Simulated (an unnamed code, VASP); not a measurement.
# MgS: VASP beside the unnamed code

```
CELL_PARAMETERS angstrom
0.00000 2.84913 2.84913
2.84913 0.00000 2.84913
2.84913 2.84913 0.00000
ATOMIC_POSITIONS crystal
Mg 0.00000 0.00000 0.00000
S 0.50000 0.50000 0.50000
```

Alike in both runs: task single point; functional PBEsol; k mesh 8 × 8 × 8; occupations gaussian, width 0.02 eV; no spin polarisation.

|  | VASP | unnamed code |
| --- | --- | --- |
| version | VASP 6.6.1 | unnamed code |
| potentials or method | VASP PAW PBE potentials, release 64 (Mg, S), cutoff 600 eV | scalar-relativistic, plane waves, PAW |
| valence electrons in the cell | 8 | 16 |

|  | VASP | unnamed code | unnamed code less VASP |
| --- | --- | --- | --- |
| gap on the k mesh at the Fermi level (eV) | 1.82 | 1.83 | +0.009 |
| least direct gap on the mesh (eV) | 1.82 | 1.83 | +0.009 |
| pressure (GPa) | -12.6 | -12.4 | +0.15 |

VASP's potentials were made for PBE, not for PBEsol. VASP's potentials hold 8 valence electrons a cell and the unnamed code's 16, so a difference there can come from the potentials and not from the codes.

Run times:

- unnamed code: 2.5 s of wall time on 1 thread (processor not recorded), started by `dft run input.yaml --threads 1 --pin off --max-ram 1331MiB --backend cpu --events-out ev --progress --plain --runs-dir out`.

Each run was timed once on a shared host, so it is rough. A time includes anything else that the run computed. The unnamed code was a development build.
